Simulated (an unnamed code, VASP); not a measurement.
Two plane-wave programs on MgSe

Contents of POSCAR:

```
MgSe
1.0
    4.0935888152      0.0000000000      0.0000000000
   -2.0467944076      3.5451519066      0.0000000000
    0.0000000000      0.0000000000      6.9931575945
Mg Se
2 2
Direct
    0.3333333333      0.6666666667      0.0039057845
    0.6666666667      0.3333333333      0.5039057845
    0.3333333333      0.6666666667      0.3710942155
    0.6666666667      0.3333333333      0.8710942155
```

The input INCAR.step1:

```
SYSTEM = MgSe
PREC = Accurate
ENCUT = 660
ISMEAR = 0
SIGMA = 0.01
LREAL = .False.
LASPH = .True.
NELM = 120
NBANDS = 16
GGA = PE
ALGO = Normal
EDIFF = 1E-5
LWAVE = .True.
LCHARG = .False.
GGA_COMPAT = .False.
```

The input INCAR.step2:

```
SYSTEM = MgSe
PREC = Accurate
ENCUT = 660
EDIFF = 1E-6
ISMEAR = 0
SIGMA = 0.01
LREAL = .False.
LASPH = .True.
NELM = 120
ALGO = Normal
ISIF = 2
LWAVE = .False.
LCHARG = .False.
METAGGA = R2SCAN
LMIXTAU = .True.
NBANDS = 16
ISTART = 1
GGA_COMPAT = .False.
```

KPOINTS

```
regular mesh
0
Gamma
  12 12 4
  0 0 0
```

Input for the unnamed code:

```yaml
crystal:
  lattice:
    - [4.0935888152, 0.0, 0.0]
    - [-2.0467944076, 3.5451519066, 0.0]
    - [0.0, 0.0, 6.9931575945]
  atoms:
    - { symbol: Mg, position: [0.3333333333, 0.6666666667, 0.0039057845] }
    - { symbol: Mg, position: [0.6666666667, 0.3333333333, 0.5039057845] }
    - { symbol: Se, position: [0.3333333333, 0.6666666667, 0.3710942155] }
    - { symbol: Se, position: [0.6666666667, 0.3333333333, 0.8710942155] }
kpoints:
  mp_grid: { grid: [12, 12, 4] }
  band_path:
    path:
      - [0.0, 0.0, 0.0]
      - [0.5, 0.0, 0.0]
      - [0.3333333333, 0.3333333333, 0.0]
      - [0.0, 0.0, 0.5]
      - [0.5, 0.0, 0.5]
      - [0.3333333333, 0.3333333333, 0.5]
    npoints: 1
hamiltonian:
  xc: r2scan
scf:
  occupations: { method: fixed }
  n_extra_bands: 5
output:
  forces: true
  stress: true
  eigenvalues: true
  write_density: true
  write_potential: true
  elf: true
  volumetric_format: npy
```

Change from the starting cell: epitaxial_xy strain -3.1%.

Alike in both runs: task single point; functional r2SCAN; k mesh 12 × 12 × 4; no spin polarisation.

|  | VASP | unnamed code |
| --- | --- | --- |
| version | VASP 6.6.1 | unnamed code |
| potentials or method | VASP PAW PBE potentials, release 64 (Mg, Se) | plane waves, PAW |
| plane-wave cutoff (eV) | 660 | 500 |
| occupations | gaussian, width 0.01 eV | fixed |
| valence electrons in the cell | 16 | 52 |

VASP gave:

```
gap on the k mesh at the Fermi level (eV)                     : 3.37
pressure (GPa)                                                : 1.7
traceless stress, the component that is largest in VASP (GPa) : -1.88
```

Question: What did the unnamed code give for the same quantities?

Answer: gap on the k mesh at the Fermi level (eV): 3.39; pressure (GPa): 1.9; traceless stress, the component that is largest in VASP (GPa): -1.86.

VASP's potentials were made for PBE, not for r2SCAN. VASP's potentials hold 16 valence electrons a cell and the unnamed code's 52, so a difference there can come from the potentials and not from the codes.

How long it took:

|  | unnamed code | VASP |
| --- | --- | --- |
| wall time | 5.1 s | not given |
| run on | 4 threads | 1 core |
| processor | not recorded | Intel Xeon 6975P-C (Granite Rapids) |
| launch command | `dft run input.yaml --threads 4 --pin off --max-ram 3686MiB --backend cpu --events-out ev --progress --plain --runs-dir out` | `mpirun -np 1 vasp_std > vasp.out` |

Each time is that of a single run on a shared host, so it is rough. A run may also have computed things that aren't shown. The unnamed code was a development build. These times show the scale of the cost.
